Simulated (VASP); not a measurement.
# Cd6Si6P11H (a cell with a defect) in VASP: a series of runs

Cd6Si6P11H (a cell with a defect) is run at these levels: PBEsol; tasks: single point.

Everything below comes from runs of VASP 6.6.1. Logs are shortened: lines on timing, memory, paths and dates and some standing lists are left out, and cuts for length are marked.

## 1. The cell of the first run

The cell holds a defect, 24 atoms: a = 6.595 Å, b = 6.595 Å, c = 19.786 Å, α = 129.33°, β = 129.33°, γ = 74.49°.

## 2. Single point, PBEsol

INCAR reads:

```
PREC = Accurate
ENCUT = 400
EDIFF = 1E-6
ISMEAR = -1
SIGMA = 0.05
LREAL = F
LASPH = T
NELM = 120
ALGO = Normal
ISIF = 2
LWAVE = F
LCHARG = F
GGA = PS
NBANDS = 94
ISYM = 0
GGA_COMPAT = F
```

KPOINTS reads:

```
Automatic mesh
0
Gamma
  1 1 1
  0.25 0.25 0.25
```

POSCAR reads:

```
Cd6Si6P11H
1.0
   -2.8223920000      2.8223660000      5.2503140000
    2.8223660000     -2.8223920000      5.2503140000
    8.4670830000      8.4670830000    -15.7509850000
Cd Si P H
6 6 11 1
Direct
    0.0061200000      0.0104170000      0.0001580000
    0.0097110000      0.9989730000      0.6672620000
    0.7623280000      0.2945160000      0.1682720000
    0.7622940000      0.2325380000      0.8333190000
    0.7722820000      0.2267630000      0.4872140000
    0.0804950000      0.1391000000      0.3576130000
    0.5024830000      0.5062110000      0.0025460000
    0.4910590000      0.4422820000      0.6666910000
    0.2465330000      0.7609900000      0.1659640000
    0.2383610000      0.7345440000      0.8313040000
    0.4754830000      0.5193040000      0.3303490000
    0.2133600000      0.6881640000      0.4716980000
    0.3754860000      0.4315060000      0.1816280000
    0.3864450000      0.4140020000      0.8507720000
    0.8702040000      0.8528520000      0.1481230000
    0.8539660000      0.7905010000      0.8089650000
    0.8684680000      0.8231160000      0.4827110000
    0.5652480000      0.0533550000      0.6415280000
    0.1649040000      0.6264640000      0.0132350000
    0.1658740000      0.6137040000      0.6822180000
    0.5784190000      0.1409400000      0.3122520000
    0.5678310000      0.1150750000      0.9769350000
    0.1562880000      0.6982430000      0.3491730000
    0.3695990000      0.3859540000      0.5591120000
```

Potentials or basis: VASP PAW PBE potentials, release 64 (Cd, Si, P, H).

Command:

```console
$ cat potpaw_PBE.64/Cd/POTCAR potpaw_PBE.64/Si/POTCAR potpaw_PBE.64/P/POTCAR potpaw_PBE.64/H/POTCAR > POTCAR
$ mpirun -np 1 vasp_std > vasp.out
```

OUTCAR:

```text
PREC = Accurate
   ENCUT = 400
   EDIFF = 1E-6
   ISMEAR = -1
   LREAL = F
   LASPH = T
   NELM = 120
   ISIF = 2
   GGA = PS
   ISYM = 0

 ion  position               nearest neighbor table
   1  0.006  0.010  0.000-  13 2.54  16 2.54  19 2.58  22 2.59   4 3.71
   2  0.010  0.999  0.667-  17 2.54  14 2.54  18 2.60  20 2.60
   3  0.762  0.295  0.168-  22 2.52  23 2.55  13 2.59  15 2.63   6 3.64
   4  0.762  0.233  0.833-  18 2.52  19 2.54  14 2.58  16 2.60   1 3.71
   5  0.772  0.227  0.487-  21 2.50  17 2.52  20 2.55   6 3.53
   6  0.080  0.139  0.358-  15 2.62  23 2.73  12 2.79  21 2.83   5 3.53   3 3.64
   7  0.502  0.506  0.003-  14 2.23  19 2.25  22 2.26  15 2.27
   8  0.491  0.442  0.667-  24 1.52  20 2.25  18 2.26  16 2.27
   9  0.247  0.761  0.166-  19 2.24  15 2.24  13 2.25  21 2.27
  10  0.238  0.735  0.831-  20 2.24  14 2.24  16 2.25  22 2.27
  11  0.475  0.519  0.330-  13 2.24  17 2.24  23 2.25  21 2.26
  12  0.213  0.688  0.472-  23 2.25  17 2.31  18 2.31   6 2.79
[... 9 lines left out ...]
  22  0.568  0.115  0.977-   7 2.26  10 2.27   3 2.52   1 2.59
  23  0.156  0.698  0.349-  12 2.25  11 2.25   3 2.55   6 2.73
  24  0.370  0.386  0.559-   8 1.52

IMPORTANT INFORMATION: All symmetrisations will be switched off!
NOSYMM: (Re-)initialisation of all symmetry stuff for point group C_1.

----------------------------------------------------------------------------------------

                                     Primitive cell

  volume of cell :     501.8714

  direct lattice vectors                    reciprocal lattice vectors
    -2.822392000  2.822366000  5.250314000     0.000001215  0.177156728  0.095232838
     2.822366000 -2.822392000  5.250314000     0.177156728  0.000001215  0.095232838
     8.467083000  8.467083000-15.750985000     0.059052486  0.059052486  0.000000292

  length of vectors
     6.595259171  6.595259171 19.785765528     0.201131300  0.201131300  0.083512827

  position of ions in fractional coordinates (direct lattice)
     0.006120000  0.010417000  0.000158000
     0.009711000  0.998973000  0.667262000
     0.762328000  0.294516000  0.168272000
     0.762294000  0.232538000  0.833319000
     0.772282000  0.226763000  0.487214000
     0.080495000  0.139100000  0.357613000
[... 16 lines left out ...]
     0.156288000  0.698243000  0.349173000
     0.369599000  0.385954000  0.559112000

  ion indices of the primitive-cell ions
   primitive index   ion index
                 1           1
                 2           2
                 3           3
                 4           4
                 5           5
                 6           6
[... 16 lines left out ...]
                23          23
                24          24

----------------------------------------------------------------------------------------

 KPOINTS: Automatic mesh

Automatic generation of k-mesh.
 Grid dimensions read from file:
 generate k-points for:    1    1    1

 Generating k-lattice:

  Cartesian coordinates                     Fractional coordinates (reciprocal lattice)
     0.000001215  0.177156728  0.095232838     1.000000000  0.000000000  0.000000000
     0.177156728  0.000001215  0.095232838     0.000000000  1.000000000  0.000000000
     0.059052486  0.059052486  0.000000292    -0.000000000 -0.000000000  1.000000000

  Length of vectors
     0.201131300  0.201131300  0.083512827

  Shift w.r.t. Gamma in fractional coordinates (k-lattice)
     0.250000000  0.250000000  0.250000000

 Subroutine IBZKPT returns following result:
 ===========================================

 Found      1 irreducible k-points:

 Following reciprocal coordinates:
            Coordinates               Weight
  0.250000  0.250000  0.250000      2.000000
   k-points           NKPTS =      1   k-points in BZ     NKDIM =      1   number of bands    NBANDS=     94
   number of dos      NEDOS =    301   number of ions     NIONS =     24
   total plane-waves  NPLWV = 322560
   dimension x,y,z NGX =    48 NGY =   48 NGZ =  140
   dimension x,y,z NGXF=    96 NGYF=   96 NGZF=  280
   ions per type =               6   6  11   1
   NGX,Y,Z   is equivalent  to a cutoff of  12.10, 12.10, 11.76 a.u.
   NGXF,Y,Z  is equivalent  to a cutoff of  24.20, 24.20, 23.53 a.u.
 SYSTEM =  unknown system
   PREC   = accura    normal or accurate (medium, high low for compatibility)
   ISTART =      0    job   : 0-new  1-cont  2-samecut
   ICHARG =      2    charge: 1-file 2-atom 10-const
   ISPIN  =      1    spin polarized calculation?
   LNONCOLLINEAR =      F non collinear calculations
   LSORBIT =      F    spin-orbit coupling
   LASPH  =      T    aspherical Exc in radial PAW
   ENCUT  =  400.0 eV  29.40 Ry    5.42 a.u.  10.76 10.76 32.27*2*pi/ulx,y,z
   NELM   =    120;   NELMIN=  2; NELMDL= -5     # of ELM steps
   EDIFF  = 0.1E-05   stopping-criterion for ELM
   LREAL  =      F    real-space projection
   EDIFFG = 0.1E-04   stopping-criterion for IOM
   NSW    =      0    number of steps for IOM
   IBRION =     -1    ionic relax: 0-MD 1-quasi-New 2-CG
   NFREE  =      0    steps in history (QN), initial steepest desc. (CG)
   ISIF   =      2    stress and relaxation
   ISYM   =      0    0-nonsym 1-usesym 2-fastsym
   POTIM  = 0.5000    time-step for ionic-motion
   TEBEG  =    0.0;   TEEND  =   0.0 temperature during run
   PSTRESS=    0.0 pullay stress
   NELECT =     152.0000    total number of electrons
   NUPDOWN=      -1.0000    fix difference up-down
   EMIN   =  10.00;   EMAX   =-10.00  energy-range for DOS
   EFERMI =   0.00;   METHOD = LEGACY
   ISMEAR =    -1;   SIGMA  =   0.05  broadening in eV -4-tet -1-fermi 0-gaus
   EFERMI_NEDOS =   21; number of points for ismear=-14 and -15
   IALGO  =     38    algorithm
   IMIX   =      4    mixing-type and parameters
     AMIX     =   0.40;   BMIX     =  1.00
     AMIX_MAG =   1.60;   BMIX_MAG =  1.00
  volume/ion in A,a.u.               =      20.91       141.12
  Fermi-wavevector in a.u.,A,eV,Ry     =   1.099407  2.077578 16.445308  1.208696
  Thomas-Fermi vector in A             =   2.235801
   LORBIT       =      0    0 simple, 1 ext, 2 COOP (PROOUT), +10 PAW based schemes
   GGA     = PS    functional components
   LHFCALC =     F    Hartree Fock is set to
   AEXX    =    0.0000 exact exchange contribution
   IVDW    =     0    specifies the selected vdW correction
   LEPSILON=     F    determine dielectric tensor
   LRPA    =     F    only Hartree local field effects (RPA)
 non-spin polarized calculation
  energy-cutoff  :      400.00
  volume of cell :      501.87
 maximum number of plane-waves:      9089
 NGX is ok and might be reduce to    48

 number of electron     152.0000004 magnetization

 Free energy of the ion-electron system (eV)
  ---------------------------------------------------
  ext. energy  EPLUGINS =         0.00000000
  ---------------------------------------------------
  free energy    TOTEN  =      -109.40168651 eV

  energy without entropy =     -109.40168632  energy(sigma->0) =     -109.40168642

 E-fermi :   4.3343     XC(G=0):  -9.7078

 val. band max:        3.4925094094   @ k =   0.2500   0.2500   0.2500
 cond. band min:       5.1738043024   @ k =   0.2500   0.2500   0.2500
 fundamental gap:      1.6812948931
 Fermi energy:         4.3343304882

 k-point     1 :       0.2500    0.2500    0.2500
  band No.  band energies     occupation
      1      -8.6441      2.00000
      2      -8.2435      2.00000
      3      -8.0215      2.00000
      4      -7.4336      2.00000
      5      -7.3279      2.00000
      6      -6.9646      2.00000
[... 80 lines left out ...]
     87       6.7182      0.00000
     88       6.8066      0.00000
 [bands above 88 left out]

------------------------ aborting loop because EDIFF is reached ----------------------------------------

  FORCE on cell =-STRESS in cart. coord.  units (eV):
  Direction    XX          YY          ZZ          XY          YZ          ZX
  --------------------------------------------------------------------------------------
  -------------------------------------------------------------------------------------
  Total       -3.0252015      3.1729162     -3.7770376     -3.7412916     -5.4778094     -5.7468922
  in kB       -9.6576725     10.1292378    -12.0578388    -11.9437231    -17.4873936    -18.3464152
  external PRESSURE =      -3.8620912 kB  Pullay stress =       0.0000000 kB

 VOLUME and BASIS-vectors are now :
 -----------------------------------------------------------------------------
  energy-cutoff  :      400.00
  volume of cell :      501.87
      direct lattice vectors                 reciprocal lattice vectors
    -2.822392000  2.822366000  5.250314000     0.000001215  0.177156728  0.095232838
     2.822366000 -2.822392000  5.250314000     0.177156728  0.000001215  0.095232838
     8.467083000  8.467083000-15.750985000     0.059052486  0.059052486  0.000000292

 POSITION                                       TOTAL-FORCE (eV/Angst)
 -----------------------------------------------------------------------------------
      0.01347     -0.01079      0.08434        -0.000127     -0.001123      0.004091
      8.44182      2.85768     -5.21413         0.007325     -0.003034     -0.004965
      0.10442      2.74510      2.89831        -0.004331     -0.000682     -0.007543
      5.56060      8.55094     -7.90241         0.005536      0.005500     -0.005825
      2.58561      5.66493     -2.42880         0.018569     -0.004641     -0.014623
      3.19334      2.86253     -4.47981         0.005769      0.011097      0.006411
[... 16 lines left out ...]
      4.48607      1.42686     -1.01326         0.003635      0.026650      0.005806
      4.78020      4.68788     -4.83967        -0.008356     -0.006276      0.009979
 -----------------------------------------------------------------------------------
    total drift:                                0.000167      0.000709      0.000586

  FREE ENERGIE OF THE ION-ELECTRON SYSTEM (eV)
  ---------------------------------------------------
  free  energy   TOTEN  =      -109.4016865078 eV

  energy  without entropy=     -109.4016863247  energy(sigma->0) =     -109.40168642
```

It took 2 min on 1 thread of Intel Xeon 8481C, shared host; peak memory 0.69 GiB.

What came out:

```
Free energy   : -109.4017 eV
Pressure      : -0.4 GPa
Largest force : 0.039 eV/Å
```

Forces in eV/Å, atoms in the order of the input:
```
Cd   0.000 -0.001  0.004
Cd   0.007 -0.003 -0.005
Cd  -0.004 -0.001 -0.008
Cd   0.006  0.005 -0.006
Cd   0.019 -0.005 -0.015
Cd   0.006  0.011  0.006
Si   0.000  0.007 -0.002
Si   0.013  0.006 -0.002
Si   0.000  0.001 -0.003
Si   0.003  0.002  0.005
Si   0.000  0.002 -0.006
Si   0.016 -0.008  0.012
P    0.021 -0.001  0.003
P    0.027  0.000  0.005
P   -0.021 -0.004 -0.009
P   -0.025 -0.005 -0.014
P   -0.033  0.001 -0.001
P   -0.012 -0.022  0.004
P    0.005  0.029  0.005
P    0.004  0.031 -0.009
P   -0.013 -0.032  0.018
P   -0.012 -0.034 -0.002
P    0.004  0.027  0.006
H   -0.008 -0.006  0.010
```

Stress tensor (GPa, compression positive):
```
-0.97 -1.19 -1.83
-1.19  1.01 -1.75
-1.83 -1.75 -1.21
```

Caveat: the k points lie up to 1.02 Å⁻¹ apart, too coarse for converged energies, forces and pressures; the PAW data sets were made with another functional, which shifts forces and pressure a little.

## 3. Single point, PBEsol

INCAR reads:

```
SYSTEM = Cd6Si6P11H
  ALGO = Normal
  EDIFF = 1E-6
  ENCUT = 400
  GGA = PS
  GGA_COMPAT = .FALSE.
  ISIF = 2
  ISMEAR = -1
  ISYM = 0
  LASPH = .TRUE.
  LCHARG = .FALSE.
  LREAL = .FALSE.
  LWAVE = .FALSE.
  NBANDS = 94
  NELECT = 150.0
  NELM = 120
  PREC = Accurate
  SIGMA = 0.05
```

KPOINTS is that of step 2.

POSCAR reads:

```
Cd6Si6P11H
1.0
   -2.8223920000      2.8223660000      5.2503140000
    2.8223660000     -2.8223920000      5.2503140000
    8.4670830000      8.4670830000    -15.7509850000
Cd Si P H
6 6 11 1
Direct
    0.0039250000      0.0009980000      0.9969680000
    0.0205650000      0.0182540000      0.6739190000
    0.7474670000      0.2496710000      0.1579190000
    0.7596710000      0.2651680000      0.8379750000
    0.8037450000      0.2343190000      0.5019950000
    0.9212820000      0.9297760000      0.2955460000
    0.4879680000      0.4919460000      0.9949780000
    0.4995350000      0.5028440000      0.6705170000
    0.2443560000      0.7372160000      0.1634530000
    0.2410700000      0.7511990000      0.8332450000
    0.5062330000      0.4924640000      0.3299480000
    0.2327040000      0.8162790000      0.4953800000
    0.3801440000      0.4115790000      0.1799680000
    0.3798950000      0.4270140000      0.8501210000
    0.8623140000      0.8240110000      0.1405930000
    0.8672210000      0.8359350000      0.8169020000
    0.8867840000      0.8111940000      0.4873740000
    0.5919720000      0.1279130000      0.6553720000
    0.1732790000      0.6347640000      0.0180130000
    0.1672830000      0.6354180000      0.6848660000
    0.5689310000      0.1175560000      0.3185340000
    0.5762880000      0.1166530000      0.9776610000
    0.1721930000      0.6204580000      0.3438840000
    0.3884150000      0.4468860000      0.5639120000
```

Potentials or basis: VASP PAW PBE potentials, release 64 (Cd, Si, P, H).

Command:

```console
$ cat potpaw_PBE.64/Cd/POTCAR potpaw_PBE.64/Si/POTCAR potpaw_PBE.64/P/POTCAR potpaw_PBE.64/H/POTCAR > POTCAR
$ mpirun -np 1 vasp_std > vasp.out
```

It took 1.7 min on 1 thread of Intel Xeon 8481C, shared host; peak memory 0.69 GiB.

Results (log left out):

* Free energy: -117.1965 eV
* Largest force: 0.052 eV/Å

Forces in eV/Å, atoms in the order of the input:
```
Cd   0.009 -0.005 -0.003
Cd  -0.013  0.000 -0.012
Cd   0.007 -0.012  0.000
Cd   0.005  0.004 -0.005
Cd   0.019 -0.001 -0.015
Cd   0.025  0.011  0.002
Si  -0.001  0.000 -0.004
Si   0.014  0.021 -0.005
Si  -0.016 -0.003 -0.007
Si   0.011 -0.010 -0.007
Si   0.006 -0.004  0.004
Si  -0.013  0.006  0.007
P    0.026  0.010  0.005
P    0.045 -0.008  0.017
P   -0.051 -0.005  0.007
P   -0.045  0.005  0.003
P   -0.025 -0.007 -0.015
P   -0.002 -0.031  0.003
P    0.008  0.034 -0.004
P    0.005  0.036  0.009
P    0.010 -0.038  0.005
P   -0.002 -0.009  0.011
P    0.000  0.030  0.001
H   -0.019 -0.023  0.003
```

Levels at points of the mesh, in eV from the Fermi level:
```
           k point  band 73  band 74  band 75  band 76  band 77  band 78
(0.25, 0.25, 0.25)    -0.76    -0.69    -0.63     0.62     1.51     1.68
```

Caveat: the k points lie up to 1.02 Å⁻¹ apart, too coarse for converged energies, forces and pressures; the cell carries a net charge on a neutralising background, which shifts energy and pressure; the cell is charged against a uniform background, so pressure and absolute levels hang on convention; the PAW data sets were made with another functional, which shifts forces and pressure a little.

## 4. Single point, PBEsol, collinear spin

INCAR reads:

```
ALGO     = Normal         # electronic algorithm
EDIFF    = 1E-6           # SCF threshold, eV
ENCUT    = 400            # plane-wave cutoff, eV
GGA      = PS             # functional
GGA_COMPAT= F            
ISIF     = 2              # what is computed and relaxed
ISMEAR   = -1             # smearing method
ISPIN    = 2              # spin polarisation
ISYM     = 0            
LASPH    = T              # aspherical terms in the spheres
LCHARG   = F              # write CHGCAR
LORBIT   = 11             # projections on sites
LREAL    = F              # projectors in reciprocal space
LWAVE    = F              # write WAVECAR
MAGMOM   = 0 0 0 0 0.2 0.2 0 0.2 0 0 0 0.2 0 0 0 0 0 0 0 0 0 0 0 0.2 # initial moments
NBANDS   = 98             # bands
NELECT   = 151.0        
NELM     = 200            # most SCF steps
PREC     = Accurate       # precision mode
SIGMA    = 0.05           # smearing width, eV
```

KPOINTS is that of step 3.

POSCAR reads:

```
Cd6Si6P11H
1.0
   -2.8223920000      2.8223660000      5.2503140000
    2.8223660000     -2.8223920000      5.2503140000
    8.4670830000      8.4670830000    -15.7509850000
Cd Si P H
6 6 11 1
Direct
    0.0041930000      0.0069340000      0.9979490000
    0.0075050000      0.0121730000      0.6685820000
    0.7641720000      0.2765630000      0.1662540000
    0.7644090000      0.2572130000      0.8368380000
    0.7926710000      0.2363120000      0.4994060000
    0.9440620000      0.9708890000      0.3035170000
    0.4910680000      0.4945370000      0.9950050000
    0.4934570000      0.4838950000      0.6692970000
    0.2487530000      0.7432300000      0.1641570000
    0.2401950000      0.7479600000      0.8335480000
    0.4976160000      0.5068580000      0.3317600000
    0.2504170000      0.7429810000      0.4934830000
    0.3815890000      0.4176410000      0.1809960000
    0.3796570000      0.4193570000      0.8477440000
    0.8631000000      0.8317960000      0.1380340000
    0.8612440000      0.8224810000      0.8140130000
    0.8835250000      0.8175030000      0.4852960000
    0.5808530000      0.1073470000      0.6515890000
    0.1739430000      0.6350160000      0.0170260000
    0.1662020000      0.6334420000      0.6854820000
    0.5699100000      0.1276990000      0.3175290000
    0.5745710000      0.1189330000      0.9789640000
    0.1751870000      0.6587740000      0.3503840000
    0.3749420000      0.4299810000      0.5621880000
```

Command:

```console
$ cat potpaw_PBE.64/Cd/POTCAR potpaw_PBE.64/Si/POTCAR potpaw_PBE.64/P/POTCAR potpaw_PBE.64/H/POTCAR > POTCAR
$ mpirun -np 1 vasp_std > vasp.out
```

Wall time 2.8 min (1 thread of Intel Xeon 8481C, shared host); peak memory 0.92 GiB.

The run converged. Its results:

```
Free energy                                           : -113.0495 eV
Largest force                                         : 0.042 eV/Å
Net moment                                            : 0.97 μB per cell
Site moments                                          : Cd +0.00, +0.01, +0.02 (each value once); Si +0.00, +0.03, -0.00, +0.15 (each value once); P +0.00, +0.03, +0.01, +0.02, +0.05 (each value once); H +0.00 μB
Valence electrons inside the program's atomic spheres : Cd 10.37, 10.36, 10.34, 10.33 (each value once); Si 1.60, 1.63 (each value once); P 2.54, 2.53, 2.51, 2.52 (each value once); H 0.56
```

Forces on the atoms (eV/Å):
```
Cd   0.004  0.005 -0.003
Cd   0.001 -0.004 -0.010
Cd   0.004  0.002 -0.003
Cd  -0.002  0.002 -0.008
Cd   0.012 -0.005 -0.018
Cd   0.017  0.006  0.012
Si  -0.007  0.001 -0.016
Si   0.021  0.020 -0.002
Si   0.001 -0.007 -0.005
Si   0.008 -0.002 -0.008
Si  -0.003 -0.001  0.000
Si  -0.015 -0.005 -0.013
P    0.031  0.010 -0.001
P    0.029  0.000  0.006
P   -0.030 -0.002  0.016
P   -0.031  0.006 -0.001
P   -0.034  0.001  0.003
P   -0.013 -0.023 -0.006
P   -0.001  0.036  0.010
P    0.006  0.018  0.010
P    0.010 -0.038  0.006
P    0.001 -0.035  0.006
P    0.004  0.042 -0.005
H   -0.013 -0.026  0.030
```

Levels at points of the mesh, in eV from the Fermi level:
Spin up:
```tsv
k point	band 73	band 74	band 75	band 76	band 77	band 78	band 79	band 80
(0.25, 0.25, 0.25)	-0.94	-0.83	-0.82	-0.21	1.35	1.48	1.84	1.94
```
Spin down:
```csv
k point,band 71,band 72,band 73,band 74,band 75,band 76,band 77,band 78,band 79,band 80
"(0.25, 0.25, 0.25)",-1.22,-1.05,-0.90,-0.81,-0.80,0.21,1.44,1.51,1.90,2.00
```

Caveat: the k points lie up to 1.02 Å⁻¹ apart, too coarse for converged energies, forces and pressures; the cell carries a net charge on a neutralising background, which shifts energy and pressure; the cell is charged against a uniform background, so pressure and absolute levels hang on convention; a moment this small can come from the mesh or the smearing; the PAW data sets were made with another functional, which shifts forces and pressure a little.
